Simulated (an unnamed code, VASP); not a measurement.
One calculation of Sb, two programs

The input INCAR:

```
SYSTEM = Sb
  ALGO = Normal
  EDIFF = 1E-7
  EDIFFG = -0.005
  ENCUT = 600
  GGA = PE
  IBRION = 2
  ISIF = 3
  ISMEAR = -1
  LASPH = .True.
  LCHARG = .False.
  LREAL = .False.
  LWAVE = .False.
  NELM = 60
  NSW = 100
  PREC = Accurate
  SIGMA = 0.05
```

Contents of KPOINTS:

```
k-points
0
Gamma
  13 13 13
  0 0 0
```

File POSCAR:

```
Sb
1.0
    2.8964312960      0.0000000000      0.0000000000
    0.0000000000      2.8964312960      0.0000000000
    0.0000000000      0.0000000000      2.8964312960
Sb
1
Direct
    0.0000000000      0.0000000000      0.0000000000
```

Input for the unnamed code:

```yaml
crystal:
  lattice:
    - [2.896431296, 0.0, 0.0]
    - [0.0, 2.896431296, 0.0]
    - [0.0, 0.0, 2.896431296]
  atoms:
    - { symbol: Sb, position: [0.0, 0.0, 0.0] }
kpoints:
  mp_grid: { grid: [13, 13, 13] }
scf:
  occupations: { method: fermi_dirac, width: 0.05 }
hamiltonian:
  xc: pbe
  pseudopotentials: { kind: paw }
output:
  forces: true
  stress: true
  write_density: true
  write_potential: true
  elf: true
  volumetric_format: npy
relax:
  f_tol: 0.005
  max_steps: 80
  cell: {}
```

Alike in both runs: task relaxation of cell and atoms; functional PBE; k mesh 13 × 13 × 13; occupations fermi-dirac, width 0.05 eV; no spin polarisation.

|  | VASP | unnamed code |
| --- | --- | --- |
| version | VASP 6.6.1 | unnamed code |
| potentials or method | VASP PAW PBE potentials, release 64 (Sb) | PAW with the unnamed code's default frozen-core files, scalar-relativistic |
| plane-wave cutoff (eV) | 600 | 420 |
| valence electrons in the cell | 5 | 15 |

|  | VASP | unnamed code | unnamed code less VASP |
| --- | --- | --- | --- |
| relaxed volume (Å³/atom) | 30.00 | 30.00 | +0.002 |
| relaxed cell length with the largest relative difference (Å) | 3.107 | 3.107 | +0.0001 |

VASP's potentials hold 5 valence electrons a cell and the unnamed code's 15, so a difference there can come from the potentials and not from the codes.

Spin-orbit coupling is off throughout. Noted on VASP's run: the volume moved by over 15 %.

How long it took:

- unnamed code: 16 s of wall time on 1 thread (processor not recorded), started by `dft run input.yaml --threads 1 --pin off --max-ram 2048MiB --backend cpu --events-out ev --progress --plain --runs-dir out`.

Each run was timed once on a shared host, so it is rough. The unnamed code's time covers its whole relaxation, of 8 steps. The unnamed code was a development build. These times show the scale of the cost.
